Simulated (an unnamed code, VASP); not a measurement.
**Sc: VASP beside the unnamed code**

The input INCAR:

```
SYSTEM = Sc
  PREC = Accurate
  ENCUT = 520
  EDIFF = 1E-6
  ISMEAR = -1
  SIGMA = 0.08
  LREAL = .False.
  LASPH = .True.
  NELM = 100
  ALGO = Normal
  ISIF = 2
  LWAVE = .False.
  LCHARG = .True.
  GGA = PE
  LELF = .True.
  LVHAR = .True.
  NBANDS = 18
```

The input KPOINTS:

```
Automatic mesh
0
Gamma
  12 12 12
  0 0 0
```

Contents of POSCAR:

```
Sc
1.0
    0.0000000000      2.8729114087      2.8729114087
    2.8729114087      0.0000000000      2.8729114087
    2.8729114087      2.8729114087      0.0000000000
Sc
2
Direct
   -0.1250000000     -0.1250000000     -0.1250000000
    0.1250000000      0.1250000000      0.1250000000
```

Input for the unnamed code:

```yaml
crystal:
  lattice:
    - [0.0, 2.8729114087, 2.8729114087]
    - [2.8729114087, 0.0, 2.8729114087]
    - [2.8729114087, 2.8729114087, 0.0]
  atoms:
    - { symbol: Sc, position: [-0.125, -0.125, -0.125] }
    - { symbol: Sc, position: [0.125, 0.125, 0.125] }
kpoints:
  mp_grid: { grid: [12, 12, 12] }
scf:
  occupations: { method: fermi_dirac, width: 0.08 }
hamiltonian:
  xc: pbe
  pseudopotentials: { kind: all_electron, lapw: { basis_error: 0.001 } }
output:
  forces: true
  stress: true
  eigenvalues: true
  populations: true
```

Change from the starting cell: volume scaled by 0.68, LAPW.

Alike in both runs: task single point; functional PBE; k mesh 12 × 12 × 12; occupations fermi-dirac, width 0.08 eV; no spin polarisation.

|  | VASP | unnamed code |
| --- | --- | --- |
| version | VASP 6.6.1 | unnamed code |
| potentials or method | VASP PAW PBE potentials, release 64 (Sc_sv), cutoff 520 eV | all-electron LAPW, scalar-relativistic |

The unnamed code gave:

- pressure (GPa): 5.6

Task: Estimate VASP's values.

Result: Pressure (GPa): 5.9.

The unnamed code ran all-electron here, and VASP with PAW potentials.

Time and hardware:

|  | VASP | unnamed code |
| --- | --- | --- |
| wall time | not given | 9.2 s |
| run on | 1 core | 1 thread |
| processor | virtual AMD Turin | Intel Xeon 6975P-C (Granite Rapids) |
| launch command | `mpirun -np 1 vasp_std > vasp.out` | `dft run input.yaml --threads 1 --pin off --max-ram 2048MiB --backend cpu --events-out ev --progress --plain --runs-dir out` |

Each run was timed once on a shared host, so it is rough. A time includes anything else that the run computed. The unnamed code was a development build. These times show the scale of the cost.
